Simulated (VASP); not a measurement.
Input of a VASP 6.6.1 run:

Contents of INCAR:

```
SYSTEM = CoSn
ALGO = Fast
EDIFF = 1E-7
ENCUT = 520
GGA = PS
ISIF = 2
ISMEAR = 0
LASPH = .True.
LCHARG = .True.
LELF = .True.
LREAL = .False.
LVHAR = .True.
LWAVE = .False.
NBANDS = 44
NELM = 80
PREC = Accurate
SIGMA = 0.1
```

File KPOINTS:

```
k-points
0
Gamma
  12 12 8
  0 0 0
```

File POSCAR:

```
CoSn
1.0
    5.2197158205      0.0000000000      0.0000000000
   -2.6098579102      4.5204065011      0.0000000000
    0.0000000000      0.0000000000      4.1684718863
Co Sn
3 3
Direct
    0.0000000000      0.5000000000      0.0000000000
    0.5000000000      0.5000000000      0.0000000000
    0.5000000000      0.0000000000      0.0000000000
    0.6666666667      0.3333333333      0.5000000000
    0.3333333333      0.6666666667      0.5000000000
    0.0000000000      0.0000000000      0.0000000000
```

Potentials or basis: VASP PAW PBE potentials, release 64 (Co, Sn_d).

The run is started by

```bash
$ cat potpaw_PBE.64/Co/POTCAR potpaw_PBE.64/Sn_d/POTCAR > POTCAR
$ mpirun -np 1 vasp_std > vasp.out
```

Task: What does it give for the pressure?

Result: -0.1 GPa.

Task: Estimate the band gap on the k mesh.

Result: Zero (an odd number of electrons rules out a gap without spin polarisation).

Stress tensor (GPa, compression positive):
```
-0.05  0.00  0.00
 0.00 -0.05  0.00
 0.00  0.00 -0.15
```

Caveat: the PAW data sets were made with another functional, which shifts forces and pressure a little; spin-orbit coupling is left out, which moves the levels of the heavy elements; the run has no spin polarisation. Spin polarisation is off, so any magnetic state and its effect on volume and gap are missing.

Run time: the PBEsol single point behind this (6 atoms in its input) took 8 min of wall time on one MPI rank of Intel Xeon Platinum 8375C (Ice Lake). The host was shared, so the time is rough.
